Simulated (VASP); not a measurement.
# Ca in VASP: single point with LDA

Aim: the single point of Ca with LDA.

All numbers are computed with VASP 6.6.1; they aren't measurements. Logs are shortened: lines on timing, memory, paths and dates and some standing lists are left out, and cuts for length are marked.

## (1) The cell of the first run

The cell holds a sublattice, 1 atom: a = 8.509 Å, b = 8.509 Å, c = 7.197 Å, α = 90.00°, β = 90.00°, γ = 120.00°.

## (2) Single point, LDA

Input file INCAR:

```
PREC = Accurate ; ENCUT = 400
EDIFF = 1E-6 ; ISMEAR = 0
SIGMA = 0.1 ; LREAL = F
LASPH = T ; NELM = 120
ALGO = Normal ; ISIF = 2
LWAVE = F ; LCHARG = F
GGA = CA ; NBANDS = 11
GGA_COMPAT = F
```

Input file KPOINTS:

```
regular mesh
0
Gamma
  6 6 4
```

Input file POSCAR:

```
Ca
1.0
    8.5087897441      0.0000000000      0.0000000000
   -4.2543948721      7.3688280739      0.0000000000
    0.0000000000      0.0000000000      7.1966950000
Ca
1
Direct
    0.0000000000      0.0000000000      0.0000000000
```

Potentials or basis: VASP PAW LDA potentials, release 64 (Ca_sv).

The run is started by

```console
cat potpaw_LDA.64/Ca_sv/POTCAR > POTCAR
mpirun -np 1 vasp_std > vasp.out
```

OUTCAR:

```text
PREC = Accurate
   ENCUT = 400
   EDIFF = 1E-6
   ISMEAR = 0
   LREAL = F
   LASPH = T
   NELM = 120
   ISIF = 2
   GGA = CA

 ion  position               nearest neighbor table
   1  0.000  0.000  0.000-

  LATTYP: Found a hexagonal cell.
 ALAT       =     8.5087897441
 C/A-ratio  =     0.8457953735

  Lattice vectors:

 A1 = (   8.5087897441,   0.0000000000,   0.0000000000)
 A2 = (  -4.2543948721,   7.3688280739,   0.0000000000)
 A3 = (   0.0000000000,   0.0000000000,   7.1966950000)

Analysis of symmetry for initial positions (statically):
=====================================================================
 Subroutine PRICEL returns:
 Original cell was already a primitive cell.

 Routine SETGRP: Setting up the symmetry group for a
 hexagonal supercell.

 Subroutine GETGRP returns: Found 24 space group operations
 (whereof 24 operations were pure point group operations)
 out of a pool of 24 trial point group operations.

The static configuration has the point symmetry D_6h.

Analysis of symmetry for dynamics (positions and initial velocities):
=====================================================================
 Subroutine PRICEL returns:
 Original cell was already a primitive cell.

 Routine SETGRP: Setting up the symmetry group for a
 hexagonal supercell.

 Subroutine GETGRP returns: Found 24 space group operations
 (whereof 24 operations were pure point group operations)
 out of a pool of 24 trial point group operations.

The dynamic configuration has the point symmetry D_6h.

 Subroutine INISYM returns: Found 24 space group operations
 (whereof 24 operations are pure point group operations),
 and found     1 'primitive' translations

----------------------------------------------------------------------------------------

                                     Primitive cell

  volume of cell :     451.2314

  direct lattice vectors                    reciprocal lattice vectors
     8.508789744  0.000000000  0.000000000     0.117525527  0.067853395  0.000000000
    -4.254394872  7.368828074  0.000000000     0.000000000  0.135706789  0.000000000
     0.000000000  0.000000000  7.196695000     0.000000000  0.000000000  0.138952672

  length of vectors
     8.508789744  8.508789744  7.196695000     0.135706789  0.135706789  0.138952672

  position of ions in fractional coordinates (direct lattice)
     0.000000000  0.000000000  0.000000000

  ion indices of the primitive-cell ions
   primitive index   ion index
                 1           1

----------------------------------------------------------------------------------------

 KPOINTS: regular mesh

Automatic generation of k-mesh.
 Grid dimensions read from file:
 generate k-points for:    6    6    4

 Generating k-lattice:

  Cartesian coordinates                     Fractional coordinates (reciprocal lattice)
     0.019587588  0.011308899  0.000000000     0.166666667 -0.000000000  0.000000000
     0.000000000  0.022617798  0.000000000     0.000000000  0.166666667  0.000000000
     0.000000000  0.000000000  0.034738168     0.000000000  0.000000000  0.250000000

  Length of vectors
     0.022617798  0.022617798  0.034738168

  Shift w.r.t. Gamma in fractional coordinates (k-lattice)
     0.000000000  0.000000000  0.000000000

 Subroutine IBZKPT returns following result:
 ===========================================

 Found     21 irreducible k-points:

 Following reciprocal coordinates:
            Coordinates               Weight
  0.000000  0.000000  0.000000      1.000000
  0.166667  0.000000  0.000000      6.000000
  0.333333  0.000000  0.000000      6.000000
  0.500000  0.000000  0.000000      3.000000
  0.166667  0.166667  0.000000      6.000000
  0.333333  0.166667  0.000000     12.000000
[... 13 lines left out ...]
  0.333333  0.166667  0.500000     12.000000
  0.333333  0.333333  0.500000      2.000000
   k-points           NKPTS =     21   k-points in BZ     NKDIM =     21   number of bands    NBANDS=     11
   number of dos      NEDOS =    301   number of ions     NIONS =      1
   total plane-waves  NPLWV = 150528
   dimension x,y,z NGX =    56 NGY =   56 NGZ =   48
   dimension x,y,z NGXF=   112 NGYF=  112 NGZF=   96
   ions per type =               1
   NGX,Y,Z   is equivalent  to a cutoff of  10.94, 10.94, 11.09 a.u.
   NGXF,Y,Z  is equivalent  to a cutoff of  21.88, 21.88, 22.18 a.u.
 SYSTEM =  unknown system
   PREC   = accura    normal or accurate (medium, high low for compatibility)
   ISTART =      0    job   : 0-new  1-cont  2-samecut
   ICHARG =      2    charge: 1-file 2-atom 10-const
   ISPIN  =      1    spin polarized calculation?
   LNONCOLLINEAR =      F non collinear calculations
   LSORBIT =      F    spin-orbit coupling
   LASPH  =      T    aspherical Exc in radial PAW
   ENCUT  =  400.0 eV  29.40 Ry    5.42 a.u.  13.88 13.88 11.74*2*pi/ulx,y,z
   NELM   =    120;   NELMIN=  2; NELMDL= -5     # of ELM steps
   EDIFF  = 0.1E-05   stopping-criterion for ELM
   LREAL  =      F    real-space projection
[... 7 lines left out ...]
   TEBEG  =    0.0;   TEEND  =   0.0 temperature during run
   PSTRESS=    0.0 pullay stress
   NELECT =      10.0000    total number of electrons
   NUPDOWN=      -1.0000    fix difference up-down
   EMIN   =  10.00;   EMAX   =-10.00  energy-range for DOS
   EFERMI =   0.00;   METHOD = LEGACY
   ISMEAR =     0;   SIGMA  =   0.10  broadening in eV -4-tet -1-fermi 0-gaus
   EFERMI_NEDOS =   21; number of points for ismear=-14 and -15
   IALGO  =     38    algorithm
   IMIX   =      4    mixing-type and parameters
     AMIX     =   0.40;   BMIX     =  1.00
     AMIX_MAG =   1.60;   BMIX_MAG =  1.00
  volume/ion in A,a.u.               =     451.23      3045.06
  Fermi-wavevector in a.u.,A,eV,Ry     =   0.459842  0.868975  2.877012  0.211454
  Thomas-Fermi vector in A             =   1.445966
   LORBIT       =      0    0 simple, 1 ext, 2 COOP (PROOUT), +10 PAW based schemes
   GGA     = CA    functional components
   LHFCALC =     F    Hartree Fock is set to
   AEXX    =    0.0000 exact exchange contribution
   IVDW    =     0    specifies the selected vdW correction
   LEPSILON=     F    determine dielectric tensor
   LRPA    =     F    only Hartree local field effects (RPA)
 non-spin polarized calculation
 Gauss-broadening in eV      SIGMA  =   0.10
  energy-cutoff  :      400.00
  volume of cell :      451.23
 maximum number of plane-waves:      8226
 NGX is ok and might be reduce to    56
   NGX = 27   NGY = 27   NGZ = 23

 number of electron      10.0000000 magnetization

 number of electron       9.9999996 magnetization

 Free energy of the ion-electron system (eV)
  ---------------------------------------------------
  ext. energy  EPLUGINS =         0.00000000
  ---------------------------------------------------
  free energy    TOTEN  =        -0.02460544 eV

  energy without entropy =       -0.02460544  energy(sigma->0) =       -0.02460544

 E-fermi :  -2.6088     XC(G=0):  -2.4626

 val. band max:       -3.1041706653   @ k =   0.3333   0.3333   0.5000
 cond. band min:      -1.5967833510   @ k =   0.0000   0.0000   0.0000
 fundamental gap:      1.5073873143
 Fermi energy:        -2.6087885219

 k-point     1 :       0.0000    0.0000    0.0000
  band No.  band energies     occupation
      1     -46.1549      2.00000
      2     -27.3612      2.00000
      3     -27.3612      2.00000
      4     -27.3591      2.00000
      5      -3.4006      2.00000
      6      -1.5968      0.00000
      7      -1.5385      0.00000
      8      -1.5385      0.00000
      9      -1.4891      0.00000
     10      -1.4891      0.00000
     11      -0.5519      0.00000

 k-point     2 :       0.1667    0.0000    0.0000
  band No.  band energies     occupation
      1     -46.1549      2.00000
      2     -27.3612      2.00000
      3     -27.3612      2.00000
      4     -27.3591      2.00000
      5      -3.3767      2.00000
      6      -1.5930      0.00000
      7      -1.5421      0.00000
      8      -1.5298      0.00000
      9      -1.4924      0.00000
     10      -1.4898      0.00000
     11      -0.7974      0.00000

 k-point     3 :       0.3333    0.0000    0.0000
  band No.  band energies     occupation
      1     -46.1549      2.00000
      2     -27.3612      2.00000
      3     -27.3612      2.00000
      4     -27.3591      2.00000
      5      -3.3252      2.00000
      6      -1.5847      0.00000
      7      -1.5450      0.00000
      8      -1.5112      0.00000
      9      -1.4989      0.00000
     10      -1.4913      0.00000
     11      -1.1269      0.00000

 k-point     4 :       0.5000    0.0000    0.0000
  band No.  band energies     occupation
      1     -46.1549      2.00000
      2     -27.3612      2.00000
      3     -27.3612      2.00000
      4     -27.3591      2.00000
      5      -3.2972      2.00000
      6      -1.5812      0.00000
      7      -1.5386      0.00000
      8      -1.5021      0.00000
      9      -1.5010      0.00000
     10      -1.4921      0.00000
     11      -1.2675      0.00000
[... 197 lines left out ...]
 k-point    19 :       0.1667    0.1667    0.5000
  band No.  band energies     occupation
      1     -46.1549      2.00000
      2     -27.3612      2.00000
      3     -27.3612      2.00000
      4     -27.3591      2.00000
      5      -3.1552      2.00000
      6      -1.5591      0.00000
      7      -1.5410      0.00000
      8      -1.5351      0.00000
      9      -1.5124      0.00000
     10      -1.4686      0.00000
     11      -1.2629      0.00000

 k-point    20 :       0.3333    0.1667    0.5000
  band No.  band energies     occupation
      1     -46.1549      2.00000
      2     -27.3612      2.00000
      3     -27.3612      2.00000
      4     -27.3591      2.00000
      5      -3.1173      2.00000
      6      -1.5656      0.00000
      7      -1.5466      0.00000
      8      -1.5356      0.00000
      9      -1.5064      0.00000
     10      -1.4594      0.00000
     11      -1.1978      0.00000

 k-point    21 :       0.3333    0.3333    0.5000
  band No.  band energies     occupation
      1     -46.1549      2.00000
      2     -27.3612      2.00000
      3     -27.3612      2.00000
      4     -27.3591      2.00000
      5      -3.1042      2.00000
      6      -1.5582      0.00000
      7      -1.5582      0.00000
      8      -1.5226      0.00000
      9      -1.5226      0.00000
     10      -1.4581      0.00000
     11      -1.1744      0.00000

------------------------ aborting loop because EDIFF is reached ----------------------------------------

  FORCE on cell =-STRESS in cart. coord.  units (eV):
  Direction    XX          YY          ZZ          XY          YZ          ZX
  --------------------------------------------------------------------------------------
  -------------------------------------------------------------------------------------
  Total       -0.0676119     -0.0676119     -0.1656515      0.0000000      0.0000000      0.0000000
  in kB       -0.2400679     -0.2400679     -0.5881751      0.0000000      0.0000000      0.0000000
  external PRESSURE =      -0.3561037 kB  Pullay stress =       0.0000000 kB

 VOLUME and BASIS-vectors are now :
 -----------------------------------------------------------------------------
  energy-cutoff  :      400.00
  volume of cell :      451.23
      direct lattice vectors                 reciprocal lattice vectors
     8.508789744  0.000000000  0.000000000     0.117525527  0.067853395  0.000000000
    -4.254394872  7.368828074  0.000000000     0.000000000  0.135706789  0.000000000
     0.000000000  0.000000000  7.196695000     0.000000000  0.000000000  0.138952672

 POSITION                                       TOTAL-FORCE (eV/Angst)
 -----------------------------------------------------------------------------------
      0.00000      0.00000      0.00000         0.000000      0.000000      0.000000
 -----------------------------------------------------------------------------------
    total drift:                               -0.000000     -0.000000     -0.000000

  FREE ENERGIE OF THE ION-ELECTRON SYSTEM (eV)
  ---------------------------------------------------
  free  energy   TOTEN  =        -0.0246054411 eV

  energy  without entropy=       -0.0246054411  energy(sigma->0) =       -0.02460544
```

It took 34 s on 1 thread of Intel Xeon Platinum 8488C (Sapphire Rapids), shared host; peak memory 0.31 GiB.

What came out:

```
Free energy            : -0.0246 eV
Pressure               : 0.0 GPa
Band gap on the k mesh : 1.51 eV (least direct gap 1.55 eV)
```
